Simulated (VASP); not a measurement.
# N in VASP: a series of runs, part 2 of 2

VASP 6.6.1. Earlier steps stand in the parts before.

### Step 3. Single point, LDA, collinear spin, ferromagnetic start

INCAR reads:

```
SYSTEM = N
PREC = Accurate
ENCUT = 520
EDIFF = 1E-6
ISMEAR = 0
SIGMA = 0.005
LREAL = .FALSE.
LASPH = .TRUE.
NELM = 200
ALGO = Normal
ISIF = 2
LWAVE = .FALSE.
LCHARG = .TRUE.
ISPIN = 2
MAGMOM = 3.1
LORBIT = 11
LELF = .TRUE.
LVHAR = .TRUE.
NBANDS = 12
GGA_COMPAT = .FALSE.
NELMDL = -8
```

KPOINTS reads:

```
regular mesh
0
G
  1 1 1
  0 0 0
```

POSCAR reads:

```
N
1.0
   10.5000000000      0.0000000000      0.0000000000
    0.0000000000     11.0000000000      0.0000000000
    0.0000000000      0.0000000000     11.5000000000
N
1
Direct
    0.5000000000      0.5045454500      0.5000000000
```

Potentials or basis: VASP PAW LDA potentials, release 64 (N).

Launch:

```bash
> cat potpaw_LDA.64/N/POTCAR > POTCAR
> mpirun -np 1 vasp_gam > vasp.out
```

Wall time 2.6 min (1 thread of Intel Xeon (Emerald Rapids), shared host); peak memory 0.76 GiB.

The run converged. Its results:

- Free energy: -2.8869 eV
- Gap between the frontier levels: 3.88 eV
- Net moment: 3.00 μB per cell
- Site moments: N +1.93 μB
- Valence electrons inside the program's atomic spheres: N 3.24

Levels at points of the mesh, in eV from the valence-band top:
Spin up:
```tsv
k point	band 1	band 2	band 3	band 4	band 5	band 6	band 7	band 8	band 9
(0.00, 0.00, 0.00)	-11.23	0.00	0.00	0.00	8.01	9.11	9.20	9.30	9.40
```
Spin down:
| k point | band 1 | band 2 | band 3 | band 4 | band 5 | band 6 |
| --- | --- | --- | --- | --- | --- | --- |
| (0.00, 0.00, 0.00) | -7.05 | 3.88 | 3.88 | 3.88 | 8.13 | 9.27 |

### Step 4. Single point, r2SCAN, collinear spin, ferromagnetic start

POSCAR is that of step 3.

INCAR.step1 reads:

```
  ALGO = Normal
  EDIFF = 1E-5
  ENCUT = 580
  GGA = PE
  GGA_COMPAT = F
  ISMEAR = 0
  ISPIN = 2
  LASPH = T
  LCHARG = F
  LREAL = F
  LWAVE = T
  MAGMOM = 3.1
  NBANDS = 12
  NELM = 200
  NELMDL = -8
  PREC = Accurate
  SIGMA = 0.005
```

INCAR.step2 reads:

```
  ALGO = Normal
  EDIFF = 1E-6
  ENCUT = 580
  GGA_COMPAT = F
  ISIF = 2
  ISMEAR = 0
  ISPIN = 2
  ISTART = 1
  LASPH = T
  LCHARG = F
  LMIXTAU = T
  LORBIT = 11
  LREAL = F
  LWAVE = F
  MAGMOM = 3.1
  METAGGA = R2SCAN
  NBANDS = 12
  NELM = 200
  PREC = Accurate
  SIGMA = 0.005
```

KPOINTS reads:

```
k-points
0
Gamma
  1 1 1
```

Potentials or basis: VASP PAW PBE potentials, release 64 (N).

Launch:

```bash
> cat potpaw_PBE.64/N/POTCAR > POTCAR
> cp INCAR.step1 INCAR
> mpirun -np 1 vasp_gam > vasp.out
> cp INCAR.step2 INCAR
> mpirun -np 1 vasp_gam > vasp.out
```

Wall time 12 min (1 thread of Intel Xeon 8481C, shared host); peak memory 1.9 GiB.

The run converged. Its results:

* Free energy: -4.4312 eV
* Gap between the frontier levels: 5.71 eV
* Net moment: 3.00 μB per cell
* Site moments: N +1.99 μB
* Valence electrons inside the program's atomic spheres: N 3.30

Levels at points of the mesh, in eV from the valence-band top:
Spin up:
| k point | band 2 | band 3 | band 4 | band 5 | band 6 | band 7 |
| --- | --- | --- | --- | --- | --- | --- |
| (0.00, 0.00, 0.00) | 0.00 | 0.00 | 0.00 | 8.78 | 9.92 | 9.94 |
Spin down:
```tsv
k point	band 1	band 2	band 3	band 4	band 5	band 6
(0.00, 0.00, 0.00)	-6.32	5.71	5.71	5.71	8.92	10.04
```

Caveat: the PAW data sets were made with another functional, which shifts forces and pressure a little.

### Step 5. Single point, PBEsol, collinear spin, ferromagnetic start

INCAR reads:

```
PREC = Accurate
ENCUT = 520
EDIFF = 1E-6
ISMEAR = 0
SIGMA = 0.005
LREAL = False
LASPH = True
NELM = 200
ALGO = Normal
ISIF = 2
LWAVE = False
LCHARG = False
ISPIN = 2
MAGMOM = 3.1
LORBIT = 11
GGA = PS
NBANDS = 12
GGA_COMPAT = False
NELMDL = -8
```

KPOINTS reads:

```
regular mesh
0
Gamma
  1 1 1
```

POSCAR is that of step 4.

Potentials or basis: VASP PAW PBE potentials, release 64 (N).

Launch:

```bash
> cat potpaw_PBE.64/N/POTCAR > POTCAR
> mpirun -np 1 vasp_gam > vasp.out
```

OUTCAR:

```text
PREC = Accurate
   ENCUT = 520
   EDIFF = 1E-6
   ISMEAR = 0
   LREAL = False
   LASPH = True
   NELM = 200
   ISIF = 2
   ISPIN = 2
   LORBIT = 11
   GGA = PS
   NELMDL = -8

 ion  position               nearest neighbor table
   1  0.500  0.505  0.500-

  LATTYP: Found a simple orthorhombic cell.
 ALAT       =    10.5000000000
 B/A-ratio  =     1.0476190476
 C/A-ratio  =     1.0952380952

  Lattice vectors:

 A1 = (  10.5000000000,   0.0000000000,   0.0000000000)
 A2 = (   0.0000000000,  11.0000000000,   0.0000000000)
 A3 = (   0.0000000000,   0.0000000000,  11.5000000000)

Analysis of symmetry for initial positions (statically):
=====================================================================
 Subroutine PRICEL returns:
 Original cell was already a primitive cell.

 Routine SETGRP: Setting up the symmetry group for a
 simple orthorhombic supercell.

 Subroutine GETGRP returns: Found  8 space group operations
 (whereof  4 operations were pure point group operations)
 out of a pool of  8 trial point group operations.

The static configuration has the point symmetry C_2v.
 The point group associated with its full space group is D_2h.
[... 176 lines left out ...]

 spin component 2

 k-point     1 :       0.0000    0.0000    0.0000
  band No.  band energies     occupation
      1     -15.0891      1.00000
      2      -3.9367      0.00000
      3      -3.9366      0.00000
      4      -3.9365      0.00000
      5      -0.0293      0.00000
      6       1.1165      0.00000
      7       1.1381      0.00000
      8       1.2334      0.00000
      9       1.2434      0.00000
     10       1.3580      0.00000
     11       1.3617      0.00000
     12       2.3759      0.00000

------------------------ aborting loop because EDIFF is reached ----------------------------------------

  FORCE on cell =-STRESS in cart. coord.  units (eV):
  Direction    XX          YY          ZZ          XY          YZ          ZX
  --------------------------------------------------------------------------------------
  -------------------------------------------------------------------------------------
  Total       -0.0155727     -0.0156054     -0.0158952      0.0000000      0.0000000      0.0000000
  in kB       -0.0187843     -0.0188237     -0.0191732      0.0000000      0.0000000      0.0000000
  external PRESSURE =      -0.0189271 kB  Pullay stress =       0.0000000 kB

 VOLUME and BASIS-vectors are now :
 -----------------------------------------------------------------------------
  energy-cutoff  :      520.00
  volume of cell :     1328.25
      direct lattice vectors                 reciprocal lattice vectors
    10.500000000  0.000000000  0.000000000     0.095238095  0.000000000  0.000000000
     0.000000000 11.000000000  0.000000000     0.000000000  0.090909091  0.000000000
     0.000000000  0.000000000 11.500000000     0.000000000  0.000000000  0.086956522

 POSITION                                       TOTAL-FORCE (eV/Angst)
 -----------------------------------------------------------------------------------
      5.25000      5.55000      5.75000         0.000000      0.000000      0.000000
 -----------------------------------------------------------------------------------
    total drift:                                0.000000      0.000000      0.000000

  FREE ENERGIE OF THE ION-ELECTRON SYSTEM (eV)
  ---------------------------------------------------
  free  energy   TOTEN  =        -3.1870245308 eV

  energy  without entropy=       -3.1870245308  energy(sigma->0) =       -3.18702453

 total charge

# of ion       s       p       d       tot
------------------------------------------
    1        1.361   1.906   0.000   3.267

 magnetization (x)

# of ion       s       p       d       tot
------------------------------------------
    1        0.034   1.906   0.000   1.941
```

stdout:

```text
POSCAR found type information on POSCAR N
 POSCAR found :  1 types and       1 ions
 scaLAPACK will be used
 -----------------------------------------------------------------------------
|                                                                             |
|                                                                             |
|     You enforced a specific xc type in the INCAR file but a different       |
|     I HOPE YOU KNOW WHAT YOU ARE DOING!                                     |
|                                                                             |
 -----------------------------------------------------------------------------

 LDA part: xc-table for (Slater+PW92), standard interpolation
 POSCAR, INCAR and KPOINTS ok, starting setup
 FFT: planning ... GRIDC
 FFT: planning ... GRID_SOFT
 FFT: planning ... GRID
 WAVECAR not read
 entering main loop
```

It took 1.9 min on 1 thread of Intel Xeon 8481C, shared host; peak memory 1.3 GiB.

What came out:

```yaml
Free_energy: -3.1870 eV
Gap_between_the_frontier_levels: 4.25 eV
Net_moment: 3.00 μB per cell
Site_moments: N +1.94 μB
Valence_electrons_inside_the_program's_atomic_spheres: N 3.27
```

Levels at points of the mesh, in eV from the valence-band top:
Spin up:
```tsv
k point	band 1	band 2	band 3	band 4	band 5	band 6	band 7	band 8
(0.00, 0.00, 0.00)	-11.48	0.00	0.00	0.00	7.84	9.00	9.03	9.12
```
Spin down:
| k point | band 1 | band 2 | band 3 | band 4 |
| --- | --- | --- | --- | --- |
| (0.00, 0.00, 0.00) | -6.90 | 4.25 | 4.25 | 4.25 |

Caveat: the PAW data sets were made with another functional, which shifts forces and pressure a little.

### Step 6. The runs side by side

| level | potentials or basis | cutoff (eV) | gap on the mesh (eV) | moment (μB) |
| --- | --- | --- | --- | --- |
| RPBE | VASP PAW PBE potentials, release 64 (N) | 520 | 4.19 | 3.00 |
| LDA | VASP PAW LDA potentials, release 64 (N) | 520 | 3.88 | 3.00 |
| r2SCAN | VASP PAW PBE potentials, release 64 (N) | 580 | 5.71 | 3.00 |
| PBEsol | VASP PAW PBE potentials, release 64 (N) | 520 | 4.25 | 3.00 |

Alike in all rows: task single point; spin collinear, ferromagnetic start; cell as given; k mesh 1 × 1 × 1; smearing gaussian 0.005 eV.

Caveats: the PAW data sets were made with another functional, which shifts forces and pressure a little (at least some runs).

Total energies depend on the potentials used, so only differences within one code and one set of settings carry meaning.
